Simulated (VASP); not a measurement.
# SiO2 (P3_221) in VASP: notebook

SiO2 is run at these levels: PBE; tasks: single point.

Program: VASP 6.6.1. These are calculated values, not measurements. Logs are shortened: lines on timing, memory, paths and dates and some standing lists are left out, and cuts for length are marked.

## Step 1: The cell of the first run

Symmetry: P3_221, No. 154, trigonal system. Conventional cell: a = 5.125 Å, b = 5.125 Å, c = 5.600 Å, α = 90.00°, β = 90.00°, γ = 120.00°. Si (site symmetry 2) has 4 O at 1.63 Å within 2.2 Å. Within 2.2 Å of O (site symmetry 1) lie 2 Si at 1.63 Å.

## Step 2: Single point, PBE (14.15 Å³/atom)

INCAR

```
SYSTEM = SiO2
  PREC = Accurate
  ENCUT = 600
  EDIFF = 1E-6
  ISMEAR = 0
  SIGMA = 0.02
  LREAL = .FALSE.
  LASPH = .TRUE.
  NELM = 120
  ALGO = Normal
  ISIF = 2
  LWAVE = .FALSE.
  LCHARG = .FALSE.
  GGA = PE
  NBANDS = 34
  GGA_COMPAT = .FALSE.
```

KPOINTS

```
regular mesh
0
G
  6 6 4
  0 0 0
```

POSCAR

```
SiO2
1.0
    5.1249643472      0.0000000000      0.0000000000
   -2.5624821736      4.4383493182      0.0000000000
    0.0000000000      0.0000000000      5.5997995125
Si O
3 6
Direct
    0.0000000000      0.4953115773      0.3333333333
    0.5046884227      0.5046884227      0.0000000000
    0.4953115773      0.0000000000      0.6666666667
    0.1991834235      0.7812357330      0.5079871464
    0.5820523096      0.8008165765      0.8413204798
    0.2187642670      0.4179476904      0.1746538131
    0.4179476904      0.2187642670      0.8253461869
    0.8008165765      0.5820523096      0.1586795202
    0.7812357330      0.1991834235      0.4920128536
```

Potentials or basis: VASP PAW PBE potentials, release 64 (Si, O).

The run is started by

```console
$ cat potpaw_PBE.64/Si/POTCAR potpaw_PBE.64/O/POTCAR > POTCAR
$ mpirun -np 1 vasp_std > vasp.out
```

OUTCAR:

```text
SYSTEM = SiO2
   PREC = Accurate
   ENCUT = 600
   EDIFF = 1E-6
   ISMEAR = 0
   LREAL = .FALSE.
   LASPH = .TRUE.
   NELM = 120
   ISIF = 2
   GGA = PE

 ion  position               nearest neighbor table
   1  0.000  0.495  0.333-   6 1.63   9 1.63   4 1.63   8 1.63
   2  0.505  0.505  0.000-   8 1.63   5 1.63   6 1.63   7 1.63
   3  0.495  0.000  0.667-   7 1.63   4 1.63   9 1.63   5 1.63
   4  0.199  0.781  0.508-   3 1.63   1 1.63
   5  0.582  0.801  0.841-   2 1.63   3 1.63
   6  0.219  0.418  0.175-   1 1.63   2 1.63
   7  0.418  0.219  0.825-   3 1.63   2 1.63
   8  0.801  0.582  0.159-   2 1.63   1 1.63
   9  0.781  0.199  0.492-   1 1.63   3 1.63

  LATTYP: Found a hexagonal cell.
 ALAT       =     5.1249643472
 C/A-ratio  =     1.0926514085

  Lattice vectors:

 A1 = (   5.1249643472,   0.0000000000,   0.0000000000)
 A2 = (  -2.5624821736,   4.4383493182,   0.0000000000)
 A3 = (   0.0000000000,   0.0000000000,   5.5997995125)

Analysis of symmetry for initial positions (statically):
=====================================================================
 Subroutine PRICEL returns:
 Original cell was already a primitive cell.

 Routine SETGRP: Setting up the symmetry group for a
 hexagonal supercell.

 Subroutine GETGRP returns: Found  6 space group operations
 (whereof  2 operations were pure point group operations)
 out of a pool of 24 trial point group operations.

The static configuration has the point symmetry C_2 .
 The point group associated with its full space group is D_3 .

Analysis of symmetry for dynamics (positions and initial velocities):
=====================================================================
 Subroutine PRICEL returns:
 Original cell was already a primitive cell.

 Routine SETGRP: Setting up the symmetry group for a
 hexagonal supercell.

 Subroutine GETGRP returns: Found  6 space group operations
 (whereof  2 operations were pure point group operations)
 out of a pool of 24 trial point group operations.

The dynamic configuration has the point symmetry C_2 .
 The point group associated with its full space group is D_3 .

 Subroutine INISYM returns: Found  6 space group operations
 (whereof  2 operations are pure point group operations),
 and found     1 'primitive' translations

----------------------------------------------------------------------------------------

                                     Primitive cell

  volume of cell :     127.3752

  direct lattice vectors                    reciprocal lattice vectors
     5.124964347  0.000000000  0.000000000     0.195123309  0.112654495  0.000000000
    -2.562482174  4.438349318  0.000000000     0.000000000  0.225308990  0.000000000
     0.000000000  0.000000000  5.599799512     0.000000000  0.000000000  0.178577822

  length of vectors
     5.124964347  5.124964347  5.599799512     0.225308990  0.225308990  0.178577822

  position of ions in fractional coordinates (direct lattice)
     0.000000000  0.495311577  0.333333333
     0.504688423  0.504688423  0.000000000
     0.495311577  0.000000000  0.666666667
     0.199183424  0.781235733  0.507987146
     0.582052310  0.800816576  0.841320480
     0.218764267  0.417947690  0.174653813
     0.417947690  0.218764267  0.825346187
     0.800816576  0.582052310  0.158679520
     0.781235733  0.199183424  0.492012854

  ion indices of the primitive-cell ions
   primitive index   ion index
                 1           1
                 2           2
                 3           3
                 4           4
                 5           5
                 6           6
                 7           7
                 8           8
                 9           9

----------------------------------------------------------------------------------------

 KPOINTS: regular mesh

Automatic generation of k-mesh.
 Grid dimensions read from file:
 generate k-points for:    6    6    4

 Generating k-lattice:

  Cartesian coordinates                     Fractional coordinates (reciprocal lattice)
     0.032520551  0.018775749  0.000000000     0.166666667  0.000000000  0.000000000
     0.000000000  0.037551498  0.000000000     0.000000000  0.166666667  0.000000000
     0.000000000  0.000000000  0.044644455     0.000000000  0.000000000  0.250000000

  Length of vectors
     0.037551498  0.037551498  0.044644455

  Shift w.r.t. Gamma in fractional coordinates (k-lattice)
     0.000000000  0.000000000  0.000000000

 Subroutine IBZKPT returns following result:
 ===========================================

 Found     24 irreducible k-points:

 Following reciprocal coordinates:
            Coordinates               Weight
  0.000000  0.000000  0.000000      1.000000
  0.166667  0.000000  0.000000      6.000000
  0.333333  0.000000  0.000000      6.000000
  0.500000 -0.000000  0.000000      3.000000
  0.166667  0.166667  0.000000      6.000000
  0.333333  0.166667  0.000000     12.000000
[... 16 lines left out ...]
  0.333333  0.166667  0.500000     12.000000
  0.333333  0.333333  0.500000      2.000000
   k-points           NKPTS =     24   k-points in BZ     NKDIM =     24   number of bands    NBANDS=     34
   number of dos      NEDOS =    301   number of ions     NIONS =      9
   total plane-waves  NPLWV =  84672
   dimension x,y,z NGX =    42 NGY =   42 NGZ =   48
   dimension x,y,z NGXF=    84 NGYF=   84 NGZF=   96
   ions per type =               3   6
   NGX,Y,Z   is equivalent  to a cutoff of  13.62, 13.62, 14.25 a.u.
   NGXF,Y,Z  is equivalent  to a cutoff of  27.25, 27.25, 28.50 a.u.
 SYSTEM =  SiO2
   PREC   = accura    normal or accurate (medium, high low for compatibility)
   ISTART =      0    job   : 0-new  1-cont  2-samecut
   ICHARG =      2    charge: 1-file 2-atom 10-const
   ISPIN  =      1    spin polarized calculation?
   LNONCOLLINEAR =      F non collinear calculations
   LSORBIT =      F    spin-orbit coupling
   LASPH  =      T    aspherical Exc in radial PAW
   ENCUT  =  600.0 eV  44.10 Ry    6.64 a.u.  10.24 10.24 11.18*2*pi/ulx,y,z
   NELM   =    120;   NELMIN=  2; NELMDL= -5     # of ELM steps
   EDIFF  = 0.1E-05   stopping-criterion for ELM
   LREAL  =      F    real-space projection
   EDIFFG = 0.1E-04   stopping-criterion for IOM
   NSW    =      0    number of steps for IOM
   IBRION =     -1    ionic relax: 0-MD 1-quasi-New 2-CG
   NFREE  =      0    steps in history (QN), initial steepest desc. (CG)
   ISIF   =      2    stress and relaxation
   ISYM   =      2    0-nonsym 1-usesym 2-fastsym
   POTIM  = 0.5000    time-step for ionic-motion
   TEBEG  =    0.0;   TEEND  =   0.0 temperature during run
   PSTRESS=    0.0 pullay stress
   NELECT =      48.0000    total number of electrons
   NUPDOWN=      -1.0000    fix difference up-down
   EMIN   =  10.00;   EMAX   =-10.00  energy-range for DOS
   EFERMI =   0.00;   METHOD = LEGACY
   ISMEAR =     0;   SIGMA  =   0.02  broadening in eV -4-tet -1-fermi 0-gaus
   EFERMI_NEDOS =   21; number of points for ismear=-14 and -15
   IALGO  =     38    algorithm
   IMIX   =      4    mixing-type and parameters
     AMIX     =   0.40;   BMIX     =  1.00
     AMIX_MAG =   1.60;   BMIX_MAG =  1.00
  volume/ion in A,a.u.               =      14.15        95.51
  Fermi-wavevector in a.u.,A,eV,Ry     =   1.182480  2.234562 19.024454  1.398258
  Thomas-Fermi vector in A             =   2.318733
   LORBIT       =      0    0 simple, 1 ext, 2 COOP (PROOUT), +10 PAW based schemes
   GGA     = PE    functional components
   LHFCALC =     F    Hartree Fock is set to
   AEXX    =    0.0000 exact exchange contribution
   IVDW    =     0    specifies the selected vdW correction
   LEPSILON=     F    determine dielectric tensor
   LRPA    =     F    only Hartree local field effects (RPA)
 non-spin polarized calculation
 Gauss-broadening in eV      SIGMA  =   0.02
  energy-cutoff  :      600.00
  volume of cell :      127.38
 maximum number of plane-waves:      4284
 NGX is ok and might be reduce to    42
   NGX = 21   NGY = 21   NGZ = 23

 number of electron      48.0000002 magnetization

 Free energy of the ion-electron system (eV)
  ---------------------------------------------------
  ext. energy  EPLUGINS =         0.00000000
  ---------------------------------------------------
  free energy    TOTEN  =       -71.14652338 eV

  energy without entropy =      -71.14652338  energy(sigma->0) =      -71.14652338

 E-fermi :   0.4358     XC(G=0):  -8.5704

 val. band max:        0.2690648408   @ k =   0.5000  -0.0000   0.0000
 cond. band min:       5.7607752096   @ k =   0.0000   0.0000   0.0000
 fundamental gap:      5.4917103688
 Fermi energy:         0.4358326150

 k-point     1 :       0.0000    0.0000    0.0000
  band No.  band energies     occupation
      1     -18.9688      2.00000
      2     -17.5733      2.00000
      3     -17.5733      2.00000
      4     -17.0143      2.00000
      5     -16.9583      2.00000
      6     -16.9583      2.00000
[... 26 lines left out ...]
     33      12.9302      0.00000
     34      12.9303      0.00000

 k-point     2 :       0.1667    0.0000    0.0000
  band No.  band energies     occupation
      1     -18.8981      2.00000
      2     -17.6718      2.00000
      3     -17.5679      2.00000
      4     -17.0108      2.00000
      5     -16.9678      2.00000
      6     -16.9647      2.00000
[... 26 lines left out ...]
     33      12.7325      0.00000
     34      13.2047      0.00000
[... 775 lines left out ...]
     33      11.3569      0.00000
     34      11.7299      0.00000

 k-point    24 :       0.3333    0.3333    0.5000
  band No.  band energies     occupation
      1     -18.4943      2.00000
      2     -17.8700      2.00000
      3     -17.8700      2.00000
      4     -17.0219      2.00000
      5     -16.9817      2.00000
      6     -16.9817      2.00000
[... 26 lines left out ...]
     33      11.5543      0.00000
     34      11.5915      0.00000

------------------------ aborting loop because EDIFF is reached ----------------------------------------

  FORCE on cell =-STRESS in cart. coord.  units (eV):
  Direction    XX          YY          ZZ          XY          YZ          ZX
  --------------------------------------------------------------------------------------
  -------------------------------------------------------------------------------------
  Total       -1.4305595     -1.4305595     -1.3982840      0.0000000      0.0000000      0.0000000
  in kB      -17.9941646    -17.9941646    -17.5881902      0.0000000      0.0000000      0.0000000
  external PRESSURE =     -17.8588398 kB  Pullay stress =       0.0000000 kB

 VOLUME and BASIS-vectors are now :
 -----------------------------------------------------------------------------
  energy-cutoff  :      600.00
  volume of cell :      127.38
      direct lattice vectors                 reciprocal lattice vectors
     5.124964347  0.000000000  0.000000000     0.195123309  0.112654495  0.000000000
    -2.562482174  4.438349318  0.000000000     0.000000000  0.225308990  0.000000000
     0.000000000  0.000000000  5.599799512     0.000000000  0.000000000  0.178577822

 POSITION                                       TOTAL-FORCE (eV/Angst)
 -----------------------------------------------------------------------------------
     -1.26923      2.19837      1.86660        -0.000165      0.000287     -0.000000
      1.29326      2.23998      0.00000        -0.000165     -0.000287     -0.000000
      2.53845      0.00000      3.73320         0.000331      0.000000     -0.000000
     -0.98109      3.46740      2.84463         0.013319     -0.007489     -0.000787
      0.93092      3.55430      4.71123        -0.013145     -0.007790     -0.000787
      0.05018      1.85500      0.97803        -0.000174      0.015279     -0.000787
      1.58139      0.97095      4.62177         0.013319      0.007489      0.000787
      2.61266      2.58335      0.88857        -0.000174     -0.015279      0.000787
      3.49340      0.88405      2.75517        -0.013145      0.007790      0.000787
 -----------------------------------------------------------------------------------
    total drift:                                0.000000      0.000002     -0.000000

  FREE ENERGIE OF THE ION-ELECTRON SYSTEM (eV)
  ---------------------------------------------------
  free  energy   TOTEN  =       -71.1465233789 eV

  energy  without entropy=      -71.1465233789  energy(sigma->0) =      -71.14652338
```

Run time: 3.5 min. Hardware: 1 thread of Intel Xeon 8259CL, shared host; peak memory 0.32 GiB.

Results:

* Free energy: -71.1465 eV
* Pressure: -1.8 GPa
* Largest force: 0.015 eV/Å
* Band gap on the k mesh: 5.49 eV (least direct gap 5.69 eV)

Forces on the atoms (eV/Å):
```
Si   0.000  0.000  0.000
Si   0.000  0.000  0.000
Si   0.000  0.000  0.000
O    0.013 -0.007 -0.001
O   -0.013 -0.008 -0.001
O    0.000  0.015 -0.001
O    0.013  0.007  0.001
O    0.000 -0.015  0.001
O   -0.013  0.008  0.001
```

A k mesh can miss the band edges.

## Step 3: Single point, PBE (14.69 Å³/atom)

This run uses another cell than the first one, of 14.69 Å³/atom.

INCAR

```
ALGO     = Normal         # electronic algorithm
EDIFF    = 1E-6           # SCF threshold, eV
ENCUT    = 600            # plane-wave cutoff, eV
GGA      = PE             # functional
GGA_COMPAT= F            
ISIF     = 2              # what is computed and relaxed
ISMEAR   = 0              # smearing method
LASPH    = T              # aspherical terms in the spheres
LCHARG   = T              # write CHGCAR
LELF     = T              # ELF
LREAL    = F              # projectors in reciprocal space
LVHAR    = T            
LWAVE    = F              # write WAVECAR
NBANDS   = 34             # bands
NELM     = 120            # most SCF steps
PREC     = Accurate       # precision mode
SIGMA    = 0.02           # smearing width, eV
```

KPOINTS

```
k-points
0
Gamma
  6 6 4
```

POSCAR

```
SiO2
1.0
    5.1934158902      0.0000000000      0.0000000000
   -2.5967079451      4.4976300934      0.0000000000
    0.0000000000      0.0000000000      5.6589361063
Si O
3 6
Direct
    0.0000000000      0.4996028280      0.3333333333
    0.5003971720      0.5003971720      0.0000000000
    0.4996028280      0.0000000000      0.6666666667
    0.2109616639      0.7874915057      0.5006314417
    0.5765298418      0.7890383361      0.8339647751
    0.2125084943      0.4234701582      0.1672981084
    0.4234701582      0.2125084943      0.8327018916
    0.7890383361      0.5765298418      0.1660352249
    0.7874915057      0.2109616639      0.4993685583
```

Potentials or basis: VASP PAW PBE potentials, release 64 (Si, O).

The run is started by

```console
$ cat potpaw_PBE.64/Si/POTCAR potpaw_PBE.64/O/POTCAR > POTCAR
$ mpirun -np 1 vasp_std > vasp.out
```

Run time: 3.6 min. Hardware: 1 thread of Intel Xeon 8259CL, shared host; peak memory 0.32 GiB.

It converged, with:

- Free energy: -71.0435 eV
- Pressure: -6.1 GPa
- Largest force: 0.011 eV/Å
- Band gap on the k mesh: 5.26 eV (least direct gap 5.47 eV)

Forces in eV/Å, atoms in the order of the input:
```
Si  -0.002  0.003  0.000
Si  -0.002 -0.003  0.000
Si   0.003  0.000  0.000
O    0.010 -0.005 -0.002
O   -0.009 -0.006 -0.002
O   -0.001  0.011 -0.002
O    0.010  0.005  0.002
O   -0.001 -0.011  0.002
O   -0.009  0.006  0.002
```

Levels at points of the mesh, in eV from the valence-band top:
```csv
k point,band 21,band 22,band 23,band 24,band 25,band 26,band 27,band 28
"(0.00, 0.00, 0.00)",-0.87,-0.41,-0.41,-0.21,5.26,8.63,8.63,8.75
"(0.50, 0.00, 0.00)",-1.07,-0.94,-0.31,0.00,7.29,8.08,9.22,9.33
"(0.00, 0.00, 0.50)",-1.02,-0.28,-0.01,-0.01,7.07,7.07,8.30,9.24
"(0.50, 0.00, 0.50)",-0.85,-0.68,-0.67,-0.30,7.70,8.34,9.09,9.23
```

Caveat: the cell stands under tension.
